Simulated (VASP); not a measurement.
# Rh (Fm-3m) in VASP: a series of runs

The runs below take Rh through single point, with PBE.

Program: VASP 6.6.1. These are calculated values, not measurements. Logs are shortened: lines on timing, memory, paths and dates and some standing lists are left out, and cuts for length are marked.

## (1) The cell of the first run

It takes space group Fm-3m (No. 225, cubic). The conventional cell has a = 3.830 Å, b = 3.830 Å, c = 3.830 Å, α = 90.00°, β = 90.00°, γ = 90.00°. Rh (site symmetry m-3m) has 12 Rh at 2.71 Å within 3.6 Å.

## (2) Single point, PBE

Contents of INCAR:

```
SYSTEM = Rh
ALGO = Normal
EDIFF = 1E-6
ENCUT = 500
GGA = PE
GGA_COMPAT = .False.
ISIF = 2
ISMEAR = 0
LASPH = .True.
LCHARG = .False.
LREAL = .False.
LWAVE = .False.
NBANDS = 14
NELM = 120
PREC = Accurate
SIGMA = 0.1
```

Contents of KPOINTS:

```
k-points
0
Gamma
  18 18 18
  0 0 0
```

Contents of POSCAR:

```
Rh
1.0
    0.0000000000      1.9149173309      1.9149173309
    1.9149173309      0.0000000000      1.9149173309
    1.9149173309      1.9149173309      0.0000000000
Rh
1
Direct
    0.0000000000      0.0000000000      0.0000000000
```

Potentials or basis: VASP PAW PBE potentials, release 64 (Rh_pv).

Command:

```console
> cat potpaw_PBE.64/Rh_pv/POTCAR > POTCAR
> mpirun -np 1 vasp_std > vasp.out
```

OUTCAR:

```text
SYSTEM = Rh
   EDIFF = 1E-6
   ENCUT = 500
   GGA = PE
   ISIF = 2
   ISMEAR = 0
   LASPH = .True.
   LREAL = .False.
   NELM = 120
   PREC = Accurate

 ion  position               nearest neighbor table
   1  0.000  0.000  0.000-

  LATTYP: Found a face centered cubic cell.
 ALAT       =     3.8298346618

  Lattice vectors:

 A1 = (   0.0000000000,   1.9149173309,   1.9149173309)
 A2 = (   1.9149173309,   0.0000000000,   1.9149173309)
 A3 = (   1.9149173309,   1.9149173309,   0.0000000000)

Analysis of symmetry for initial positions (statically):
=====================================================================
 Subroutine PRICEL returns:
 Original cell was already a primitive cell.

 Routine SETGRP: Setting up the symmetry group for a
 face centered cubic supercell.

 Subroutine GETGRP returns: Found 48 space group operations
 (whereof 48 operations were pure point group operations)
 out of a pool of 48 trial point group operations.

The static configuration has the point symmetry O_h .

Analysis of symmetry for dynamics (positions and initial velocities):
=====================================================================
 Subroutine PRICEL returns:
 Original cell was already a primitive cell.

 Routine SETGRP: Setting up the symmetry group for a
 face centered cubic supercell.

 Subroutine GETGRP returns: Found 48 space group operations
 (whereof 48 operations were pure point group operations)
 out of a pool of 48 trial point group operations.

The dynamic configuration has the point symmetry O_h .

 Subroutine INISYM returns: Found 48 space group operations
 (whereof 48 operations are pure point group operations),
 and found     1 'primitive' translations

----------------------------------------------------------------------------------------

                                     Primitive cell

  volume of cell :      14.0437

  direct lattice vectors                    reciprocal lattice vectors
     0.000000000  1.914917331  1.914917331    -0.261107878  0.261107878  0.261107878
     1.914917331  0.000000000  1.914917331     0.261107878 -0.261107878  0.261107878
     1.914917331  1.914917331  0.000000000     0.261107878  0.261107878 -0.261107878

  length of vectors
     2.708102060  2.708102060  2.708102060     0.452252110  0.452252110  0.452252110

  position of ions in fractional coordinates (direct lattice)
     0.000000000  0.000000000  0.000000000

  ion indices of the primitive-cell ions
   primitive index   ion index
                 1           1

----------------------------------------------------------------------------------------

 KPOINTS: k-points

Automatic generation of k-mesh.
 Grid dimensions read from file:
 generate k-points for:   18   18   18

 Generating k-lattice:

  Cartesian coordinates                     Fractional coordinates (reciprocal lattice)
    -0.014505993  0.014505993  0.014505993     0.055555556  0.000000000  0.000000000
     0.014505993 -0.014505993  0.014505993     0.000000000  0.055555556  0.000000000
     0.014505993  0.014505993 -0.014505993     0.000000000  0.000000000  0.055555556

  Length of vectors
     0.025125117  0.025125117  0.025125117

  Shift w.r.t. Gamma in fractional coordinates (k-lattice)
     0.000000000  0.000000000  0.000000000

 Subroutine IBZKPT returns following result:
 ===========================================

 Found    195 irreducible k-points:

 Following reciprocal coordinates:
            Coordinates               Weight
  0.000000  0.000000  0.000000      1.000000
  0.055556  0.000000  0.000000      8.000000
  0.111111  0.000000  0.000000      8.000000
  0.166667  0.000000  0.000000      8.000000
  0.222222  0.000000  0.000000      8.000000
  0.277778  0.000000  0.000000      8.000000
[... 16 lines left out ...]
 -0.277778  0.055556  0.000000     24.000000
 -0.222222  0.055556  0.000000     24.000000
 [... further k-points ...]
   k-points           NKPTS =    195   k-points in BZ     NKDIM =    195   number of bands    NBANDS=     14
   number of dos      NEDOS =    301   number of ions     NIONS =      1
   total plane-waves  NPLWV =   8000
   dimension x,y,z NGX =    20 NGY =   20 NGZ =   20
   dimension x,y,z NGXF=    40 NGYF=   40 NGZF=   40
   ions per type =               1
   NGX,Y,Z   is equivalent  to a cutoff of  12.28, 12.28, 12.28 a.u.
   NGXF,Y,Z  is equivalent  to a cutoff of  24.56, 24.56, 24.56 a.u.
 SYSTEM =  Rh
   PREC   = accura    normal or accurate (medium, high low for compatibility)
   ISTART =      0    job   : 0-new  1-cont  2-samecut
   ICHARG =      2    charge: 1-file 2-atom 10-const
   ISPIN  =      1    spin polarized calculation?
   LNONCOLLINEAR =      F non collinear calculations
   LSORBIT =      F    spin-orbit coupling
   LASPH  =      T    aspherical Exc in radial PAW
   ENCUT  =  500.0 eV  36.75 Ry    6.06 a.u.   4.94  4.94  4.94*2*pi/ulx,y,z
   NELM   =    120;   NELMIN=  2; NELMDL= -5     # of ELM steps
   EDIFF  = 0.1E-05   stopping-criterion for ELM
   LREAL  =      F    real-space projection
   EDIFFG = 0.1E-04   stopping-criterion for IOM
   NSW    =      0    number of steps for IOM
   IBRION =     -1    ionic relax: 0-MD 1-quasi-New 2-CG
   NFREE  =      0    steps in history (QN), initial steepest desc. (CG)
   ISIF   =      2    stress and relaxation
   ISYM   =      2    0-nonsym 1-usesym 2-fastsym
   POTIM  = 0.5000    time-step for ionic-motion
   TEBEG  =    0.0;   TEEND  =   0.0 temperature during run
   PSTRESS=    0.0 pullay stress
   NELECT =      15.0000    total number of electrons
   NUPDOWN=      -1.0000    fix difference up-down
   EMIN   =  10.00;   EMAX   =-10.00  energy-range for DOS
   EFERMI =   0.00;   METHOD = LEGACY
   ISMEAR =     0;   SIGMA  =   0.10  broadening in eV -4-tet -1-fermi 0-gaus
   EFERMI_NEDOS =   21; number of points for ismear=-14 and -15
   IALGO  =     38    algorithm
   IMIX   =      4    mixing-type and parameters
     AMIX     =   0.40;   BMIX     =  1.00
     AMIX_MAG =   1.60;   BMIX_MAG =  1.00
  volume/ion in A,a.u.               =      14.04        94.77
  Fermi-wavevector in a.u.,A,eV,Ry     =   1.673447  3.162356 38.102081  2.800424
  Thomas-Fermi vector in A             =   2.758416
   LORBIT       =      0    0 simple, 1 ext, 2 COOP (PROOUT), +10 PAW based schemes
   GGA     = PE    functional components
   LHFCALC =     F    Hartree Fock is set to
   AEXX    =    0.0000 exact exchange contribution
   IVDW    =     0    specifies the selected vdW correction
   LEPSILON=     F    determine dielectric tensor
   LRPA    =     F    only Hartree local field effects (RPA)
 non-spin polarized calculation
 Gauss-broadening in eV      SIGMA  =   0.10
  energy-cutoff  :      500.00
  volume of cell :       14.04
 maximum number of plane-waves:       368
   NGX =  9   NGY =  9   NGZ =  9

 number of electron      15.0000003 magnetization

 Free energy of the ion-electron system (eV)
  ---------------------------------------------------
  ext. energy  EPLUGINS =         0.00000000
  ---------------------------------------------------
  free energy    TOTEN  =        -7.26166064 eV

  energy without entropy =       -7.25449793  energy(sigma->0) =       -7.25807929

 E-fermi :  11.5203     XC(G=0): -13.8960

 val. band max:       11.5200711525   @ k =   0.5000   0.3889   0.0556
 cond. band min:      11.5282058136   @ k =  -0.4444   0.3333   0.1667
 fundamental gap:      0.0081346611
 Fermi energy:        11.5202627871

 k-point     1 :       0.0000    0.0000    0.0000
  band No.  band energies     occupation
      1     -34.8307      2.00000
      2     -34.8307      2.00000
      3     -34.8307      2.00000
      4       3.7153      2.00000
      5       8.5371      2.00000
      6       8.5371      2.00000
      7       8.5371      2.00000
      8      10.5528      2.00000
      9      10.5528      2.00000
     10      27.5276      0.00000
     11      32.1004      0.00000
     12      32.8678      0.00000
     13      32.8678      0.00000
     14      32.8678      0.00000

 k-point     2 :       0.0556    0.0000    0.0000
  band No.  band energies     occupation
      1     -34.8519      2.00000
      2     -34.8336      2.00000
      3     -34.8336      2.00000
      4       3.8375      2.00000
      5       8.4836      2.00000
      6       8.5845      2.00000
      7       8.5845      2.00000
      8      10.5264      2.00000
      9      10.5264      2.00000
     10      27.7012      0.00000
     11      32.0915      0.00000
     12      32.1764      0.00000
     13      33.0430      0.00000
     14      33.0430      0.00000

 k-point     3 :       0.1111    0.0000    0.0000
  band No.  band energies     occupation
      1     -34.9126      2.00000
      2     -34.8418      2.00000
      3     -34.8418      2.00000
      4       4.1886      2.00000
      5       8.3497      2.00000
      6       8.7084      2.00000
      7       8.7084      2.00000
      8      10.4699      2.00000
      9      10.4699      2.00000
     10      28.1615      0.00000
     11      30.7136      0.00000
     12      32.1020      0.00000
     13      33.5508      0.00000
     14      33.5508      0.00000

 k-point     4 :       0.1667    0.0000    0.0000
  band No.  band energies     occupation
      1     -35.0049      2.00000
      2     -34.8544      2.00000
      3     -34.8544      2.00000
      4       4.7111      2.00000
      5       8.2190      2.00000
      6       8.8472      2.00000
      7       8.8472      2.00000
      8      10.4540      2.00000
      9      10.4540      2.00000
     10      28.6273      0.00000
     11      29.1755      0.00000
     12      32.1007      0.00000
     13      34.3345      0.00000
     14      34.3345      0.00000

 k-point     5 :       0.2222    0.0000    0.0000
  band No.  band energies     occupation
      1     -35.1170      2.00000
      2     -34.8699      2.00000
      3     -34.8699      2.00000
      4       5.2678      2.00000
      5       8.2548      2.00000
      6       8.9054      2.00000
      7       8.9054      2.00000
      8      10.5807      2.00000
      9      10.5807      2.00000
     10      27.3272      0.00000
     11      29.0870      0.00000
[... 276 lines left out ...]
 k-point    22 :      -0.3333    0.0556    0.0000
  band No.  band energies     occupation
      1     -35.3733      2.00000
      2     -34.9285      2.00000
      3     -34.9014      2.00000
      4       5.8092      2.00000
      5       8.6239      2.00000
      6       8.7267      2.00000
      7       9.6630      2.00000
      8      11.1819      2.00000
      9      11.9893      0.00000
     10      23.1872      0.00000
     11      28.0608      0.00000
     12      32.1001      0.00000
     13      33.0669      0.00000
     14      35.0524      0.00000

 k-point    23 :      -0.2778    0.0556    0.0000
  band No.  band energies     occupation
      1     -35.2721      2.00000
      2     -34.9147      2.00000
      3     -34.8851      2.00000
      4       5.7921      2.00000
      5       8.6664      2.00000
      6       8.8668      2.00000
      7       8.8773      2.00000
      8      10.7307      2.00000
      9      11.4644      1.57026
     10      25.0399      0.00000
     11      28.6999      0.00000
     12      32.1004      0.00000
     13      33.8762      0.00000
     14      36.4367      0.00000

 k-point    24 :      -0.2222    0.0556    0.0000
  band No.  band energies     occupation
      1     -35.1586      2.00000
      2     -34.8978      2.00000
      3     -34.8683      2.00000
      4       5.5246      2.00000
      5       8.2038      2.00000
      6       8.9167      2.00000
      7       8.9677      2.00000
      8      10.3710      2.00000
      9      11.0282      2.00000
     10      26.8274      0.00000
     11      29.1382      0.00000
     12      32.1004      0.00000
     13      34.1740      0.00000
     14      36.0391      0.00000

 [... further k-points ...]

------------------------ aborting loop because EDIFF is reached ----------------------------------------

  FORCE on cell =-STRESS in cart. coord.  units (eV):
  Direction    XX          YY          ZZ          XY          YZ          ZX
  --------------------------------------------------------------------------------------
  -------------------------------------------------------------------------------------
  Total        0.0088099      0.0088099      0.0088099      0.0000000      0.0000000     -0.0000000
  in kB        1.0050844      1.0050844      1.0050844      0.0000000      0.0000000     -0.0000000
  external PRESSURE =       1.0050844 kB  Pullay stress =       0.0000000 kB

 VOLUME and BASIS-vectors are now :
 -----------------------------------------------------------------------------
  energy-cutoff  :      500.00
  volume of cell :       14.04
      direct lattice vectors                 reciprocal lattice vectors
     0.000000000  1.914917331  1.914917331    -0.261107878  0.261107878  0.261107878
     1.914917331  0.000000000  1.914917331     0.261107878 -0.261107878  0.261107878
     1.914917331  1.914917331  0.000000000     0.261107878  0.261107878 -0.261107878

 POSITION                                       TOTAL-FORCE (eV/Angst)
 -----------------------------------------------------------------------------------
      0.00000      0.00000      0.00000         0.000000      0.000000      0.000000
 -----------------------------------------------------------------------------------
    total drift:                               -0.000000     -0.000000     -0.000000

  FREE ENERGIE OF THE ION-ELECTRON SYSTEM (eV)
  ---------------------------------------------------
  free  energy   TOTEN  =        -7.2616606424 eV

  energy  without entropy=       -7.2544979280  energy(sigma->0) =       -7.25807929
```

It took 14 s on 1 thread of AMD EPYC 9R45 (Zen 5), shared host; peak memory 0.12 GiB.

What came out:

| Property | Result |
| --- | --- |
| Free energy | -7.2617 eV |
| Pressure | 0.1 GPa |
| Band gap on the k mesh | zero (an odd number of electrons rules out a gap without spin polarisation) |

## (3) Single point, PBE (14.46 Å³/atom)

This run uses another cell than the first one, of 14.46 Å³/atom.

Contents of INCAR:

```
SYSTEM = Rh
  PREC = Accurate
  ENCUT = 500
  EDIFF = 1E-6
  ISMEAR = 0
  SIGMA = 0.1
  LREAL = .FALSE.
  LASPH = .TRUE.
  NELM = 120
  ALGO = Normal
  ISIF = 2
  LWAVE = .FALSE.
  LCHARG = .TRUE.
  GGA = PE
  LELF = .TRUE.
  LVHAR = .TRUE.
  NBANDS = 14
  GGA_COMPAT = .FALSE.
```

Contents of KPOINTS:

```
regular mesh
0
G
  18 18 18
  0 0 0
```

Contents of POSCAR:

```
Rh
1.0
    0.0000000000      1.9338781415      1.9338781415
    1.9338781415      0.0000000000      1.9338781415
    1.9338781415      1.9338781415      0.0000000000
Rh
1
Direct
    0.0000000000      0.0000000000      0.0000000000
```

Potentials or basis: VASP PAW PBE potentials, release 64 (Rh_pv).

Command:

```console
> cat potpaw_PBE.64/Rh_pv/POTCAR > POTCAR
> mpirun -np 1 vasp_std > vasp.out
```

Wall time 14 s (1 thread of AMD EPYC 9R45 (Zen 5), shared host); peak memory 0.12 GiB.

The run converged. Its results:

- Free energy: -7.2525 eV
- Pressure: -6.9 GPa
- Band gap on the k mesh: zero (an odd number of electrons rules out a gap without spin polarisation)

Levels at points of the mesh, in eV from the Fermi level:
| k point | band 4 | band 5 | band 6 | band 7 | band 8 | band 9 | band 10 | band 11 |
| --- | --- | --- | --- | --- | --- | --- | --- | --- |
| (0.00, 0.00, 0.00) | -7.59 | -2.85 | -2.85 | -2.85 | -0.92 | -0.92 | 16.02 | 20.67 |
| (0.50, 0.00, 0.00) | -5.71 | -2.91 | -2.91 | 0.51 | 0.51 | 0.79 | 8.13 | 15.50 |
| (0.50, 0.50, 0.00) | -5.85 | -5.51 | 0.48 | 0.89 | 0.89 | 3.21 | 11.64 | 13.02 |

Caveat: the cell stands under tension.
